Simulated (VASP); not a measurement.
Input of a VASP 6.6.1 run:

INCAR

```
PREC = Accurate
ENCUT = 840
EDIFF = 1E-6
ISMEAR = 0
SIGMA = 0.05
LREAL = False
LASPH = True
NELM = 120
ALGO = Normal
ISIF = 2
LWAVE = False
LCHARG = True
GGA = CA
LELF = True
LVHAR = True
NBANDS = 42
GGA_COMPAT = False
```

The input KPOINTS:

```
regular mesh
0
Gamma
  6 6 6
```

Contents of POSCAR:

```
MgO
1.0
    4.1607146133      0.0000000000      0.0000000000
    0.0000000000     -4.1607146133      0.0000000000
    0.0000000000      0.0000000000     -4.1607146133
Mg O
4 4
Direct
   -0.0883731667      1.0883731667      1.0000000000
    0.5000000000      0.5000000000      1.0000000000
    0.5000000000      1.0000000000      0.5000000000
    0.0000000000      0.5000000000      0.5000000000
    0.5000000000      0.0000000000      0.0000000000
    0.0000000000      0.5000000000      0.0000000000
    0.0000000000      0.0000000000      0.5000000000
    0.5000000000      0.5000000000      0.5000000000
```

Potentials or basis: VASP PAW LDA potentials, release 64 (Mg_sv, O).

The run is started by

```console
$ cat potpaw_LDA.64/Mg_sv/POTCAR potpaw_LDA.64/O/POTCAR > POTCAR
$ mpirun -np 1 vasp_std > vasp.out
```

(1) What does it give for the pressure?

(2) Predict the largest force.

(3) Predict the band gap on the k mesh.

Results:

(1) 9.5 GPa.

(2) 7.104 eV/Å.

(3) 4.97 eV.

Caveat: the cell differs from its parent crystal (atom 1 (Mg) moved by -0.520 Å along [1 1 0] and +0.000 Å along [0 0 1]); the stress differs along the axes, from 1 to 14 GPa; forces of over 1 eV/Å act on the atoms, so gaps and moduli don't describe the material at rest.

The LDA single point behind this (8 atoms in its input) took 4.6 min of wall time on one MPI rank of AMD EPYC 7R43 (Zen 3). The host was shared with other jobs.
